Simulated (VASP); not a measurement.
## SnSe2: single point with r2SCAN

SnSe2, a slab with vacuum:

```
CELL_PARAMETERS angstrom
3.93107 0.00000 0.00000
-1.96554 3.40441 0.00000
0.00000 0.00000 30.06503
ATOMIC_POSITIONS crystal
Sn 0.00000 0.00000 0.29935
Se 0.33333 0.66667 0.35066
Se 0.66667 0.33333 0.24804
```

This cell differs from its parent crystal: strain +2.5%.

| Property | Result |
| --- | --- |
| Program | VASP 6.6.1 |
| Task | single point |
| Functional | r2SCAN |
| Potentials or basis | VASP PAW PBE potentials, release 64 (Sn_d, Se) |
| Cutoff | 520 eV |
| k mesh | 12 × 12 × 1 |
| Occupations | gaussian, width 0.01 eV |
| Spin | no spin polarisation |
| Dipole correction | yes |
| Further INCAR settings | ALGO = Normal; EDIFF = 1e-06; NBANDS = 20 |

The largest force is 0.011 eV/Å and the band gap on the k mesh is 1.21 eV (least direct gap 1.45 eV).

Forces in eV/Å, atoms in the order of the input:
```
Sn   0.000  0.000  0.000
Se   0.000  0.000  0.011
Se   0.000  0.000 -0.011
```

Levels at points of the mesh, in eV from the valence-band top:
| k point | band 10 | band 11 | band 12 | band 13 | band 14 | band 15 | band 16 | band 17 |
| --- | --- | --- | --- | --- | --- | --- | --- | --- |
| (0.00, 0.00, 0.00) | -0.54 | -0.54 | -0.13 | -0.13 | 1.80 | 3.45 | 4.94 | 4.94 |
| (0.50, 0.00, 0.00) | -2.26 | -1.95 | -0.41 | -0.24 | 1.21 | 4.67 | 6.41 | 6.42 |

Run time: 8.9 min on 1 thread of Intel(R) Xeon(R) 6975P-C (Granite Rapids) (shared host), peak memory 0.6 GiB.

Caveat: the cell differs from its parent crystal (strain +2.5%); the PAW data sets were made with another functional, which shifts forces and pressure a little; spin-orbit coupling is left out, which moves the levels of the heavy elements.
